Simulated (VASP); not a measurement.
# Ti in VASP: single point with PBEsol

Aim: the single point of Ti with PBEsol.

Program: VASP 6.6.1. These are calculated values, not measurements. Logs are shortened: lines on timing, memory, paths and dates and some standing lists are left out, and cuts for length are marked.

### Step 1. The cell of the first run

The cell holds a slab with vacuum, 4 atoms: a = 2.900 Å, b = 2.900 Å, c = 22.312 Å, α = 90.00°, β = 90.00°, γ = 120.00°.

### Step 2. Single point, PBEsol

INCAR reads:

```
  PREC = Accurate
  ENCUT = 400
  EDIFF = 1E-6
  ISMEAR = 0
  SIGMA = 0.1
  LREAL = False
  LASPH = True
  NELM = 120
  ALGO = Normal
  ISIF = 2
  LWAVE = False
  LCHARG = False
  LDIPOL = True
  IDIPOL = 3
  DIPOL = 0.5 0.5 0.334
  GGA = PS
  NBANDS = 32
  GGA_COMPAT = False
  NELMDL = -8
```

KPOINTS reads:

```
regular mesh
0
Gamma
  9 9 1
```

POSCAR reads:

```
Ti
1.0
    2.8999670177      0.0000000000      0.0000000000
   -1.4499835088      2.5114451074      0.0000000000
    0.0000000000      0.0000000000     22.3116752696
Ti
4
Direct
    0.6666666667      0.3333333333      0.1792783353
    0.3333333333      0.6666666667      0.2821522919
    0.6666666667      0.3333333333      0.3887032030
    0.3333333333      0.6666666667      0.4845747860
```

Potentials or basis: VASP PAW PBE potentials, release 64 (Ti_sv).

On the command line:

```console
$ cat potpaw_PBE.64/Ti_sv/POTCAR > POTCAR
$ mpirun -np 1 vasp_std > vasp.out
```

OUTCAR:

```text
PREC = Accurate
   ENCUT = 400
   EDIFF = 1E-6
   ISMEAR = 0
   LREAL = False
   LASPH = True
   NELM = 120
   ISIF = 2
   GGA = PS
   NELMDL = -8

 ion  position               nearest neighbor table
   1  0.667  0.333  0.179-   2 2.84   2 2.84   2 2.84
   2  0.333  0.667  0.282-   1 2.84   1 2.84   1 2.84   3 2.91   3 2.91   3 2.91
   3  0.667  0.333  0.389-   4 2.72   4 2.72   4 2.72   2 2.91   2 2.91   2 2.91
   4  0.333  0.667  0.485-   3 2.72   3 2.72   3 2.72

  LATTYP: Found a hexagonal cell.
 ALAT       =     2.8999670177
 C/A-ratio  =     7.6937686303

  Lattice vectors:

 A1 = (   2.8999670177,   0.0000000000,   0.0000000000)
 A2 = (  -1.4499835088,   2.5114451074,   0.0000000000)
 A3 = (   0.0000000000,   0.0000000000,  22.3116752696)

Analysis of symmetry for initial positions (statically):
=====================================================================
 Subroutine PRICEL returns:
 Original cell was already a primitive cell.

 Routine SETGRP: Setting up the symmetry group for a
 hexagonal supercell.

 Subroutine GETGRP returns: Found  6 space group operations
 (whereof  6 operations were pure point group operations)
 out of a pool of 24 trial point group operations.

The static configuration has the point symmetry C_3v.

Analysis of symmetry for dynamics (positions and initial velocities):
=====================================================================
 Subroutine PRICEL returns:
 Original cell was already a primitive cell.

 Routine SETGRP: Setting up the symmetry group for a
 hexagonal supercell.

 Subroutine GETGRP returns: Found  6 space group operations
 (whereof  6 operations were pure point group operations)
 out of a pool of 24 trial point group operations.

The dynamic configuration has the point symmetry C_3v.

 Subroutine INISYM returns: Found  6 space group operations
 (whereof  6 operations are pure point group operations),
 and found     1 'primitive' translations

----------------------------------------------------------------------------------------

                                     Primitive cell

  volume of cell :     162.4983

  direct lattice vectors                    reciprocal lattice vectors
     2.899967018  0.000000000  0.000000000     0.344831508  0.199088564  0.000000000
    -1.449983509  2.511445107  0.000000000     0.000000000  0.398177128  0.000000000
     0.000000000  0.000000000 22.311675270     0.000000000  0.000000000  0.044819584

  length of vectors
     2.899967018  2.899967018 22.311675270     0.398177128  0.398177128  0.044819584

  position of ions in fractional coordinates (direct lattice)
     0.666666667  0.333333333  0.179278335
     0.333333333  0.666666667  0.282152292
     0.666666667  0.333333333  0.388703203
     0.333333333  0.666666667  0.484574786

  ion indices of the primitive-cell ions
   primitive index   ion index
                 1           1
                 2           2
                 3           3
                 4           4

----------------------------------------------------------------------------------------

 KPOINTS: regular mesh

Automatic generation of k-mesh.
 Grid dimensions read from file:
 generate k-points for:    9    9    1

 Generating k-lattice:

  Cartesian coordinates                     Fractional coordinates (reciprocal lattice)
     0.038314612  0.022120952  0.000000000     0.111111111  0.000000000  0.000000000
     0.000000000  0.044241903  0.000000000     0.000000000  0.111111111  0.000000000
     0.000000000  0.000000000  0.044819584     0.000000000  0.000000000  1.000000000

  Length of vectors
     0.044241903  0.044241903  0.044819584

  Shift w.r.t. Gamma in fractional coordinates (k-lattice)
     0.000000000  0.000000000  0.000000000

 Subroutine IBZKPT returns following result:
 ===========================================

 Found     12 irreducible k-points:

 Following reciprocal coordinates:
            Coordinates               Weight
  0.000000  0.000000  0.000000      1.000000
  0.111111  0.000000  0.000000      6.000000
  0.222222  0.000000  0.000000      6.000000
  0.333333 -0.000000  0.000000      6.000000
  0.444444  0.000000  0.000000      6.000000
  0.111111  0.111111  0.000000      6.000000
  0.222222  0.111111  0.000000     12.000000
  0.333333  0.111111  0.000000     12.000000
  0.444444  0.111111  0.000000      6.000000
  0.222222  0.222222  0.000000      6.000000
  0.333333  0.222222  0.000000     12.000000
  0.333333  0.333333  0.000000      2.000000
   k-points           NKPTS =     12   k-points in BZ     NKDIM =     12   number of bands    NBANDS=     32
   number of dos      NEDOS =    301   number of ions     NIONS =      4
   total plane-waves  NPLWV =  60000
   dimension x,y,z NGX =    20 NGY =   20 NGZ =  150
   dimension x,y,z NGXF=    40 NGYF=   40 NGZF=  300
   ions per type =               4
   NGX,Y,Z   is equivalent  to a cutoff of  11.47, 11.47, 11.18 a.u.
   NGXF,Y,Z  is equivalent  to a cutoff of  22.93, 22.93, 22.35 a.u.
 SYSTEM =  unknown system
   PREC   = accura    normal or accurate (medium, high low for compatibility)
   ISTART =      0    job   : 0-new  1-cont  2-samecut
   ICHARG =      2    charge: 1-file 2-atom 10-const
   ISPIN  =      1    spin polarized calculation?
   LNONCOLLINEAR =      F non collinear calculations
   LSORBIT =      F    spin-orbit coupling
   LASPH  =      T    aspherical Exc in radial PAW
   ENCUT  =  400.0 eV  29.40 Ry    5.42 a.u.   4.73  4.73 36.38*2*pi/ulx,y,z
   NELM   =    120;   NELMIN=  2; NELMDL= -8     # of ELM steps
   EDIFF  = 0.1E-05   stopping-criterion for ELM
   LREAL  =      F    real-space projection
   EDIFFG = 0.1E-04   stopping-criterion for IOM
   NSW    =      0    number of steps for IOM
   IBRION =     -1    ionic relax: 0-MD 1-quasi-New 2-CG
   NFREE  =      0    steps in history (QN), initial steepest desc. (CG)
   ISIF   =      2    stress and relaxation
   ISYM   =      2    0-nonsym 1-usesym 2-fastsym
   POTIM  = 0.5000    time-step for ionic-motion
   TEBEG  =    0.0;   TEEND  =   0.0 temperature during run
   PSTRESS=    0.0 pullay stress
   NELECT =      48.0000    total number of electrons
   NUPDOWN=      -1.0000    fix difference up-down
   EMIN   =  10.00;   EMAX   =-10.00  energy-range for DOS
   EFERMI =   0.00;   METHOD = LEGACY
   ISMEAR =     0;   SIGMA  =   0.10  broadening in eV -4-tet -1-fermi 0-gaus
   EFERMI_NEDOS =   21; number of points for ismear=-14 and -15
   IALGO  =     38    algorithm
   IMIX   =      4    mixing-type and parameters
     AMIX     =   0.40;   BMIX     =  1.00
     AMIX_MAG =   1.60;   BMIX_MAG =  1.00
  volume/ion in A,a.u.               =      40.62       274.15
  Fermi-wavevector in a.u.,A,eV,Ry     =   1.090282  2.060335 16.173454  1.188715
  Thomas-Fermi vector in A             =   2.226503
   LORBIT       =      0    0 simple, 1 ext, 2 COOP (PROOUT), +10 PAW based schemes
   GGA     = PS    functional components
   LHFCALC =     F    Hartree Fock is set to
   AEXX    =    0.0000 exact exchange contribution
   IVDW    =     0    specifies the selected vdW correction
   LEPSILON=     F    determine dielectric tensor
   LRPA    =     F    only Hartree local field effects (RPA)
 non-spin polarized calculation
 Gauss-broadening in eV      SIGMA  =   0.10
  energy-cutoff  :      400.00
  volume of cell :      162.50
 maximum number of plane-waves:      2972
 NGX is ok and might be reduce to    20

 dipolmoment           0.000000      0.000000      0.031566 electrons x Angstroem

 number of electron      48.0000003 magnetization

 dipolmoment           0.000000      0.000000     -0.004120 electrons x Angstroem

 Free energy of the ion-electron system (eV)
  ---------------------------------------------------
  ext. energy  EPLUGINS =         0.00000000
  ---------------------------------------------------
  free energy    TOTEN  =       -31.32357450 eV

  energy without entropy =      -31.27585640  energy(sigma->0) =      -31.29971545

 E-fermi :   1.0310     XC(G=0):  -5.7908

 val. band max:        1.0148606897   @ k =   0.3333  -0.0000   0.0000
 cond. band min:       1.0607786647   @ k =   0.1111   0.1111   0.0000
 fundamental gap:      0.0459179750
 Fermi energy:         1.0309612396

 k-point     1 :       0.0000    0.0000    0.0000
  band No.  band energies     occupation
      1     -55.6700      2.00000
      2     -55.6020      2.00000
      3     -55.4241      2.00000
      4     -55.3206      2.00000
      5     -32.2544      2.00000
      6     -32.1714      2.00000
[... 24 lines left out ...]
     31       2.1434      0.00000
     32       2.1697      0.00000

 k-point     2 :       0.1111    0.0000    0.0000
  band No.  band energies     occupation
      1     -55.6594      2.00000
      2     -55.5902      2.00000
      3     -55.4140      2.00000
      4     -55.3133      2.00000
      5     -32.2320      2.00000
      6     -32.1605      2.00000
[... 24 lines left out ...]
     31       2.0550      0.00000
     32       2.1836      0.00000

 k-point     3 :       0.2222    0.0000    0.0000
  band No.  band energies     occupation
      1     -55.6325      2.00000
      2     -55.5601      2.00000
      3     -55.3885      2.00000
      4     -55.2946      2.00000
      5     -32.1761      2.00000
      6     -32.1386      2.00000
[... 24 lines left out ...]
     31       2.5254      0.00000
     32       2.6490      0.00000

 k-point     4 :       0.3333   -0.0000    0.0000
  band No.  band energies     occupation
      1     -55.6018      2.00000
      2     -55.5256      2.00000
      3     -55.3589      2.00000
      4     -55.2738      2.00000
      5     -32.1490      2.00000
      6     -32.1350      2.00000
[... 234 lines left out ...]
     31       3.0081      0.00000
     32       3.1352      0.00000

 k-point    11 :       0.3333    0.2222    0.0000
  band No.  band energies     occupation
      1     -55.5727      2.00000
      2     -55.4928      2.00000
      3     -55.3302      2.00000
      4     -55.2546      2.00000
      5     -32.1652      2.00000
      6     -32.1383      2.00000
[... 24 lines left out ...]
     31       3.0951      0.00000
     32       3.5685      0.00000

 k-point    12 :       0.3333    0.3333    0.0000
  band No.  band energies     occupation
      1     -55.5673      2.00000
      2     -55.4867      2.00000
      3     -55.3248      2.00000
      4     -55.2512      2.00000
      5     -32.1024      2.00000
      6     -32.0925      2.00000
[... 24 lines left out ...]
     31       3.1227      0.00000
     32       3.6499      0.00000

------------------------ aborting loop because EDIFF is reached ----------------------------------------

 vacuum level on the upper side and lower side of the slab       (xc-potential included)        -0.242        -0.163

  FORCE on cell =-STRESS in cart. coord.  units (eV):
  Direction    XX          YY          ZZ          XY          YZ          ZX
  --------------------------------------------------------------------------------------
  -------------------------------------------------------------------------------------
  Total       -1.7069667     -1.7069667     -1.7890106     -0.0000000      0.0000000     -0.0000000
  in kB      -16.8301003    -16.8301003    -17.6390248     -0.0000000      0.0000000     -0.0000000
  external PRESSURE =     -17.0997418 kB  Pullay stress =       0.0000000 kB

 VOLUME and BASIS-vectors are now :
 -----------------------------------------------------------------------------
  energy-cutoff  :      400.00
  volume of cell :      162.50
      direct lattice vectors                 reciprocal lattice vectors
     2.899967018  0.000000000  0.000000000     0.344831508  0.199088564  0.000000000
    -1.449983509  2.511445107  0.000000000     0.000000000  0.398177128  0.000000000
     0.000000000  0.000000000 22.311675270     0.000000000  0.000000000  0.044819584

 POSITION                                       TOTAL-FORCE (eV/Angst)
 -----------------------------------------------------------------------------------
      1.44998      0.83715      4.00000         0.000000      0.000000      0.603110
     -0.00000      1.67430      6.29529        -0.000000      0.000000     -0.563993
      1.44998      0.83715      8.67262        -0.000000      0.000000     -0.071797
     -0.00000      1.67430     10.81168         0.000000      0.000000      0.032680
 -----------------------------------------------------------------------------------
    total drift:                                0.000000      0.000000     -0.000330

  FREE ENERGIE OF THE ION-ELECTRON SYSTEM (eV)
  ---------------------------------------------------
  free  energy   TOTEN  =       -31.3235744999 eV

  energy  without entropy=      -31.2758563961  energy(sigma->0) =      -31.29971545

 vacuum level on the upper side and lower side of the slab         5.386         5.463
```

It took 2.4 min on 1 thread of Intel Xeon 8481C, shared host; peak memory 0.24 GiB.

What came out:

```yaml
Free_energy: -31.3236 eV
Largest_force: 0.603 eV/Å
Band_gap_on_the_k_mesh: zero (bands 24 and 25 overlap by 0.99 eV)
```

Forces on the atoms (eV/Å):
```
Ti   0.000  0.000  0.603
Ti   0.000  0.000 -0.564
Ti   0.000  0.000 -0.072
Ti   0.000  0.000  0.033
```

Caveat: the PAW data sets were made with another functional, which shifts forces and pressure a little.

The gap in the log of VASP goes by the Fermi energy; the results here count the filled bands.